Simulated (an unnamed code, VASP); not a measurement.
Sr2C: VASP beside the unnamed code

```xyz
3
Lattice="1.9364 1.1180 6.3975 -1.9364 1.1180 6.3975 0.0000 -2.2359 6.3975" Properties=species:S:1:pos:R:3 pbc="T T T"
Sr    0.0000    0.0000    4.9503
Sr    0.0000    0.0000   14.2422
C     0.0000    0.0000    0.0000
```

Change from the starting cell: species swapped into the Y2C type (R-3m, No. 166).

Alike in both runs: task relaxation of cell and atoms; functional PBE; k mesh 6 × 6 × 6; occupations gaussian, width 0.1 eV; no spin polarisation.

|  | VASP | unnamed code |
| --- | --- | --- |
| version | VASP 6.6.1 | unnamed code |
| potentials or method | VASP PAW PBE potentials, release 64 (Sr_sv, C), cutoff 600 eV | scalar-relativistic, plane waves, PAW |
| valence electrons in the cell | 24 | 24 |

|  | VASP | unnamed code | unnamed code less VASP |
| --- | --- | --- | --- |
| gap on the k mesh at the Fermi level, each at its own relaxed structure (eV) | none | none | - |
| relaxed volume (Å³/atom) | 32.87 | 32.84 | -0.029 |
| relaxed cell length with the largest relative difference (Å) | 7.004 | 7.004 | -0.0005 |

A gap of «none» marks a metal or a gap that the smearing closes.

Noted on VASP's run: the volume moved by over 15 %.

Run times:

|  | VASP | unnamed code |
| --- | --- | --- |
| wall time | not given | 15 s |
| run on | 1 core | 1 thread |
| processor | Intel Xeon Platinum 8488C (Sapphire Rapids) | Arm Neoverse V1 |
| launch command | `mpirun -np 1 vasp_std > vasp.out` | `dft run input.yaml --threads 1 --pin off --max-ram 2048MiB --backend cpu --events-out ev --progress --plain --runs-dir out` |

Each run was timed once on a shared host, so it is rough. The unnamed code's time covers its whole relaxation, of 5 steps. The unnamed code was a development build. These times show the scale of the cost.
